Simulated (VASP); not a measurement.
# Ca (I4/mmm) in VASP: notebook

Aim: see how the results for Ca move with the level of theory and the settings. Levels: BLYP, AM05, PBEsol+D3(BJ). Tasks: elastic constants, equation of state, single point.

All numbers are computed with VASP 6.6.1; they aren't measurements. Logs are shortened: lines on timing, memory, paths and dates and some standing lists are left out, and cuts for length are marked.

## Step 1: The cell of the first run

Symmetry: I4/mmm, No. 139, tetragonal system. The conventional cell has a = 4.410 Å, b = 4.410 Å, c = 4.392 Å, α = 90.00°, β = 90.00°, γ = 90.00°. Ca (site symmetry 4/mmm) has 14 Ca at 3.81 to 4.41 Å within 5.0 Å.

This isn't the form of Ca at room conditions, which is fcc.

## Step 2: Elastic constants, BLYP

INCAR reads:

```
  AGGAC = 1.0
  AGGAX = 1.0
  ALDAC = 0.0
  ALDAX = 1.0
  ALGO = Normal
  EDIFF = 1E-8
  ENCUT = 500
  GGA = B5
  GGA_COMPAT = False
  IBRION = 6
  ISIF = 3
  ISMEAR = 1
  LASPH = True
  LCHARG = False
  LREAL = False
  LWAVE = False
  NBANDS = 11
  NELM = 120
  NFREE = 2
  NSW = 1
  POTIM = 0.015
  PREC = Accurate
  SIGMA = 0.05
```

KPOINTS reads:

```
k-points
0
Gamma
  7 7 7
```

POSCAR reads:

```
Ca
1.0
   -2.2052049050      2.2052049050      2.1961148100
    2.2052049050     -2.2052049050      2.1961148100
    2.2052049050      2.2052049050     -2.1961148100
Ca
1
Direct
    0.5000000000      0.5000000000      0.0000000000
```

Potentials or basis: VASP PAW PBE potentials, release 64 (Ca_sv).

Command:

```
> cat potpaw_PBE.64/Ca_sv/POTCAR > POTCAR
> mpirun -np 1 vasp_std > vasp.out
```

OUTCAR:

```text
EDIFF = 1E-8
   ENCUT = 500
   GGA = B5
   IBRION = 6
   ISIF = 3
   ISMEAR = 1
   LASPH = True
   LREAL = False
   NELM = 120
   NFREE = 2
   NSW = 1
   POTIM = 0.015
   PREC = Accurate

 ion  position               nearest neighbor table
   1  0.500  0.500  0.000-

  LATTYP: Found a body centered tetragonal cell.
 ALAT       =     4.4104098100
 C/A-ratio  =     0.9958778910

  Lattice vectors:

 A1 = (  -2.2052049050,   2.2052049050,   2.1961148100)
 A2 = (   2.2052049050,  -2.2052049050,   2.1961148100)
 A3 = (   2.2052049050,   2.2052049050,  -2.1961148100)

Analysis of symmetry for initial positions (statically):
=====================================================================
 Subroutine PRICEL returns:
 Original cell was already a primitive cell.

 Routine SETGRP: Setting up the symmetry group for a
 body centered tetragonal supercell.

 Subroutine GETGRP returns: Found 16 space group operations
 (whereof 16 operations were pure point group operations)
 out of a pool of 16 trial point group operations.

The static configuration has the point symmetry D_4h.

Analysis of symmetry for dynamics (positions and initial velocities):
=====================================================================
 Subroutine PRICEL returns:
 Original cell was already a primitive cell.

 Routine SETGRP: Setting up the symmetry group for a
 body centered tetragonal supercell.

 Subroutine GETGRP returns: Found 16 space group operations
 (whereof 16 operations were pure point group operations)
 out of a pool of 16 trial point group operations.

The dynamic configuration has the point symmetry D_4h.

 Subroutine INISYM returns: Found 16 space group operations
 (whereof 16 operations are pure point group operations),
 and found     1 'primitive' translations

----------------------------------------------------------------------------------------

[... 340 lines left out ...]
      6       4.4662      0.00000
      7       4.4798      0.00000
      8       4.4798      0.00000
      9       5.4650      0.00000
     10       5.4902      0.00000
     11      12.6526      0.00000
[... 309 lines left out ...]
 k-point    24 :      -0.4286    0.4286    0.1429
  band No.  band energies     occupation
      1     -39.6723      2.00000
      2     -20.8458      2.00000
      3     -20.7821      2.00000
      4     -20.7427      2.00000
      5       1.3790      2.00000
      6       2.7426     -0.00000
      7       3.8811      0.00000
      8       4.8791      0.00000
      9       5.7848      0.00000
     10       6.2499      0.00000
     11       7.6923      0.00000

 [... further k-points ...]

------------------------ aborting loop because EDIFF is reached ----------------------------------------

  FORCE on cell =-STRESS in cart. coord.  units (eV):
  Direction    XX          YY          ZZ          XY          YZ          ZX
  --------------------------------------------------------------------------------------
  -------------------------------------------------------------------------------------
  Total       -0.0177120     -0.0177120     -0.0668567      0.0000000      0.0000000      0.0000000
  in kB       -0.6643033     -0.6643033     -2.5075101      0.0000000      0.0000000      0.0000000
  external PRESSURE =      -1.2787055 kB  Pullay stress =       0.0000000 kB
[... 16 lines left out ...]
  FREE ENERGIE OF THE ION-ELECTRON SYSTEM (eV)
  ---------------------------------------------------
  free  energy   TOTEN  =        -1.2243415194 eV

  energy  without entropy=       -1.2228807141  energy(sigma->0) =       -1.22385458

 INTERNAL STRAIN TENSORS FROM STRAINED CELLS
 ============================================

 INTERNAL STRAIN TENSOR FOR ION    1 for displacements in x,y,z  (eV/Angst):
          X           Y           Z          XY          YZ          ZX
  --------------------------------------------------------------------------------
  x     0.00000    -0.00000     0.00000    -0.00000    -0.00000    -0.00000
  y     0.00000     0.00000    -0.00000     0.00000    -0.00000    -0.00000
  z    -0.00000     0.00000    -0.00000     0.00000    -0.00000    -0.00000

 INTERNAL STRAIN TENSORS FROM DISPLACED ATOMS
 ============================================

 INTERNAL STRAIN TENSOR FOR ION    1 for displacements in x,y,z  (eV/Angst):
          X           Y           Z          XY          YZ          ZX
  --------------------------------------------------------------------------------
  x     0.00000     0.00000     0.00000     0.00000     0.00000     0.00000
  y     0.00000     0.00000     0.00000     0.00000     0.00000     0.00000
  z     0.00000     0.00000     0.00000     0.00000     0.00000     0.00000

 Eigenvectors and eigenvalues of the dynamical matrix
 ----------------------------------------------------

   1 f  =    0.000000 THz     0.000000 2PiTHz    0.000000 cm-1     0.000000 meV
             X         Y         Z           dx          dy          dz
      0.000000  0.000000  2.196115     0.000000    0.000000    1.000000

   2 f/i=    0.000000 THz     0.000000 2PiTHz    0.000000 cm-1     0.000000 meV
             X         Y         Z           dx          dy          dz
      0.000000  0.000000  2.196115     0.000000    1.000000    0.000000

   3 f/i=    0.000000 THz     0.000000 2PiTHz    0.000000 cm-1     0.000000 meV
             X         Y         Z           dx          dy          dz
      0.000000  0.000000  2.196115     1.000000    0.000000    0.000000

--------------------------------------------------------------------------------------------------------

 ELASTIC MODULI CONTR FROM IONIC RELAXATION (kBar)
 Direction    XX          YY          ZZ          XY          YZ          ZX
 --------------------------------------------------------------------------------
 XX           0.0000      0.0000      0.0000      0.0000      0.0000      0.0000
 YY           0.0000      0.0000      0.0000      0.0000      0.0000      0.0000
 ZZ           0.0000      0.0000      0.0000      0.0000      0.0000      0.0000
 XY           0.0000      0.0000      0.0000      0.0000      0.0000      0.0000
 YZ           0.0000      0.0000      0.0000      0.0000      0.0000      0.0000
 ZX           0.0000      0.0000      0.0000      0.0000      0.0000      0.0000
 --------------------------------------------------------------------------------

 TOTAL ELASTIC MODULI (kBar)
 Direction    XX          YY          ZZ          XY          YZ          ZX
 --------------------------------------------------------------------------------
 XX         -82.9680    214.7782    260.2571     -0.0000     -0.0000     -0.0000
 YY         214.7782    -82.9680    260.2571     -0.0000      0.0000      0.0000
 ZZ         260.2571    260.2571   -109.7553      0.0000      0.0000      0.0000
 XY          -0.0000     -0.0000      0.0000    -77.2543      0.0000      0.0000
 YZ          -0.0000      0.0000      0.0000      0.0000    -45.7540      0.0000
 ZX          -0.0000      0.0000      0.0000      0.0000      0.0000    -45.7540
 --------------------------------------------------------------------------------
```

OSZICAR:

```text
N       E                     dE             d eps       ncg     rms          rms(c)
DAV:   1     0.686598928942E+02    0.68660E+02   -0.52426E+03   880   0.780E+02
DAV:   2     0.223234422486E+01   -0.66428E+02   -0.65655E+02   955   0.218E+02
DAV:   3    -0.112937272748E+01   -0.33617E+01   -0.33219E+01  1583   0.389E+01
DAV:   4    -0.123081478653E+01   -0.10144E+00   -0.10111E+00  1124   0.462E+00
[... 225 lines left out ...]
DAV:   4    -0.122434130804E+01   -0.24031E-05   -0.63747E-05  1005   0.813E-02    0.171E-03
DAV:   5    -0.122434157549E+01   -0.26744E-06   -0.31459E-06  1379   0.125E-02    0.408E-04
DAV:   6    -0.122434155613E+01    0.19353E-07   -0.29510E-08  1048   0.161E-03    0.271E-04
DAV:   7    -0.122434151615E+01    0.39984E-07   -0.11353E-08  1034   0.928E-04    0.794E-05
DAV:   8    -0.122434151943E+01   -0.32787E-08   -0.27110E-09   551   0.311E-04
  17 F= -.12243415E+01 E0= -.12238546E+01  d E =-.146081E-02
```

Run time: 10 min. Hardware: 1 thread of Intel Xeon Platinum 8259CL at 2.50GHz (Skylake/Cascade Lake), shared host; peak memory 0.22 GiB.

What came out:

```yaml
Voigt_bulk_modulus: 13 GPa
```

Elastic tensor in Voigt notation (GPa, in the Cartesian axes of the cell as first typed):
```
 -8  21  26   0   0   0
 21  -8  26   0   0   0
 26  26 -11   0   0   0
  0   0   0  -5   0   0
  0   0   0   0  -5   0
  0   0   0   0   0  -8
```

Clamped-ion elastic tensor (GPa):
```
 -8  21  26   0   0   0
 21  -8  26   0   0   0
 26  26 -11   0   0   0
  0   0   0  -5   0   0
  0   0   0   0  -5   0
  0   0   0   0   0  -8
```

On the elastic constants: the cell is under a tension of 0.13 GPa (a pressure of −0.13 GPa), the mean of the first three numbers on the first "in kB" line of OUTCAR. That line isn't among those quoted here. By the convention of its IBRION = 6 tables, VASP leaves the pressure out of the nine constants of the upper-left block (C11, C12, …, C33). The slopes of stress against strain, which give the moduli and decide stability, include it. So 0.13 GPa was taken from those nine, and the others, such as C44, are unchanged. The table in the OUTCAR excerpt is as VASP printed it.

Caveat: the elastic tensor has a negative eigenvalue, so either the cell is unstable as it stands or the mesh is too thin; the PAW data sets were made with another functional, which shifts forces and pressure a little.

## Step 3: Equation of state, AM05

POSCAR.step1 reads:

```
Ca
1.0
   -2.1369584612      2.1369584612      2.1281496868
    2.1369584612     -2.1369584612      2.1281496868
    2.1369584612      2.1369584612     -2.1281496868
Ca
1
Direct
    0.5000000000      0.5000000000      0.0000000000
```

POSCAR.step2 reads:

```
Ca
1.0
   -2.1601880904      2.1601880904      2.1512835610
    2.1601880904     -2.1601880904      2.1512835610
    2.1601880904      2.1601880904     -2.1512835610
Ca
1
Direct
    0.5000000000      0.5000000000      0.0000000000
```

POSCAR.step3 reads:

```
Ca
1.0
   -2.1829285836      2.1829285836      2.1739303154
    2.1829285836     -2.1829285836      2.1739303154
    2.1829285836      2.1829285836     -2.1739303154
Ca
1
Direct
    0.5000000000      0.5000000000      0.0000000000
```

POSCAR.step4 reads:

```
Ca
1.0
   -2.2052049036      2.2052049036      2.1961148100
    2.2052049036     -2.2052049036      2.1961148100
    2.2052049036      2.2052049036     -2.1961148100
Ca
1
Direct
    0.5000000000      0.5000000000      0.0000000000
```

POSCAR.step5 reads:

```
Ca
1.0
   -2.2270400356      2.2270400356      2.2178599352
    2.2270400356     -2.2270400356      2.2178599352
    2.2270400356      2.2270400356     -2.2178599352
Ca
1
Direct
    0.5000000000      0.5000000000      0.0000000000
```

POSCAR.step6 reads:

```
Ca
1.0
   -2.2484551958      2.2484551958      2.2391868198
    2.2484551958     -2.2484551958      2.2391868198
    2.2484551958      2.2484551958     -2.2391868198
Ca
1
Direct
    0.5000000000      0.5000000000      0.0000000000
```

POSCAR.step7 reads:

```
Ca
1.0
   -2.2694700138      2.2694700138      2.2601150124
    2.2694700138     -2.2694700138      2.2601150124
    2.2694700138      2.2694700138     -2.2601150124
Ca
1
Direct
    0.5000000000      0.5000000000      0.0000000000
```

INCAR reads:

```
  ALGO = Normal
  EDIFF = 1E-7
  ENCUT = 450
  GGA = AM
  GGA_COMPAT = False
  ISIF = 2
  ISMEAR = 1
  LASPH = True
  LCHARG = False
  LREAL = False
  LWAVE = False
  NELM = 120
  NSW = 0
  PREC = Accurate
  SIGMA = 0.1
```

KPOINTS reads:

```
k-points
0
Gamma
  11 11 11
```

Potentials or basis: VASP PAW PBE potentials, release 64 (Ca_sv_GW).

Command:

```
> cat potpaw_PBE.64/Ca_sv_GW/POTCAR > POTCAR
> cp POSCAR.step1 POSCAR
> mpirun -np 1 vasp_std > vasp.out
> cp POSCAR.step2 POSCAR
> mpirun -np 1 vasp_std > vasp.out
> cp POSCAR.step3 POSCAR
> mpirun -np 1 vasp_std > vasp.out
> cp POSCAR.step4 POSCAR
> mpirun -np 1 vasp_std > vasp.out
> cp POSCAR.step5 POSCAR
> mpirun -np 1 vasp_std > vasp.out
> cp POSCAR.step6 POSCAR
> mpirun -np 1 vasp_std > vasp.out
> cp POSCAR.step7 POSCAR
> mpirun -np 1 vasp_std > vasp.out
```

Wall time 2.5 min (1 thread of Intel Xeon 6975P-C (Granite Rapids), shared host); peak memory 0.18 GiB.

The run converged. Its results:

```yaml
Equilibrium_volume: "41.17 Å³/atom (rough: see the caveat)"
Bulk_modulus_at_fixed_shape_and_positions: 16.2 GPa (rough)
```

Energy against volume, from the lowest point:
```tsv
volume (Å³/atom)	energy (meV/atom)
38.874	6.78
40.155	1.25
41.437	0.00
42.718	2.73
44.000	9.09
45.281	18.73
46.563	31.24
```

Caveat: the fit is doubtful: noisy points or a state that changes with volume; the cell was scaled at fixed shape and fractional positions, which overstates the stiffness of a crystal with free parameters, most of all of layers and chains; the PAW data sets were made with another functional, which shifts forces and pressure a little.

## Step 4: Single point, PBEsol+D3(BJ)

POSCAR reads:

```
Ca
1.0
   -2.2052049036      2.2052049036      2.1961148100
    2.2052049036     -2.2052049036      2.1961148100
    2.2052049036      2.2052049036     -2.1961148100
Ca
1
Direct
    0.5000000000      0.5000000000      0.0000000000
```

INCAR.step1 reads:

```
SYSTEM = Ca
PREC = Accurate
ENCUT = 520
EDIFF = 1E-6
ISMEAR = 0
SIGMA = 0.005
LREAL = .False.
LASPH = .True.
NELM = 60
ALGO = Fast
ISIF = 2
LWAVE = .False.
LCHARG = .True.
GGA = PS
IVDW = 12
NBANDS = 11
```

KPOINTS.step1 reads:

```
Automatic mesh
0
Gamma
  9 9 9
  0 0 0
```

INCAR.step2 reads:

```
SYSTEM = Ca
PREC = Accurate
ENCUT = 520
EDIFF = 1E-6
ISMEAR = -5
SIGMA = 0.005
LREAL = .False.
LASPH = .True.
NELM = 60
ALGO = Fast
ISIF = 2
LWAVE = .False.
LCHARG = .False.
GGA = PS
IVDW = 12
LORBIT = 10
NBANDS = 11
NEDOS = 2001
ICHARG = 11
```

KPOINTS.step2 reads:

```
Automatic mesh
0
Gamma
  14 14 14
  0 0 0
```

Potentials or basis: VASP PAW PBE potentials, release 64 (Ca_sv).

Command:

```
> cat potpaw_PBE.64/Ca_sv/POTCAR > POTCAR
> cp INCAR.step1 INCAR
> cp KPOINTS.step1 KPOINTS
> mpirun -np 1 vasp_std > vasp.out
> cp INCAR.step2 INCAR
> cp KPOINTS.step2 KPOINTS
> mpirun -np 1 vasp_std > vasp.out
```

It took 44 s on 1 thread of Intel Xeon 6975P-C (Granite Rapids), shared host; peak memory 0.24 GiB.

Results (log left out):

```
Valence electrons inside the program's atomic spheres : Ca 8.08
Dispersion energy per atom                            : -0.235 eV
```

Levels at points of the mesh, in eV from the Fermi level:
| k point | band 1 | band 2 | band 3 | band 4 | band 5 | band 6 | band 7 | band 8 | band 9 | band 10 |
| --- | --- | --- | --- | --- | --- | --- | --- | --- | --- | --- |
| (0.00, 0.00, 0.00) | -41.97 | -22.96 | -22.96 | -22.96 | -4.09 | 2.20 | 2.22 | 2.22 | 3.26 | 3.28 |
| (0.50, 0.00, 0.00) | -41.96 | -23.10 | -23.01 | -22.96 | -0.94 | -0.06 | 1.27 | 3.17 | 3.54 | 4.29 |
| (0.50, 0.50, 0.00) | -41.96 | -23.10 | -23.01 | -22.96 | -0.95 | -0.08 | 1.29 | 3.15 | 3.53 | 4.29 |
| (0.50, 0.50, 0.50) | -41.95 | -23.06 | -23.06 | -23.06 | 0.02 | 0.03 | 3.80 | 3.80 | 3.87 | 4.06 |

Caveat: three body term missing; the PAW data sets were made with another functional, which shifts forces and pressure a little; tetrahedron occupations give inexact forces and stress in metals.
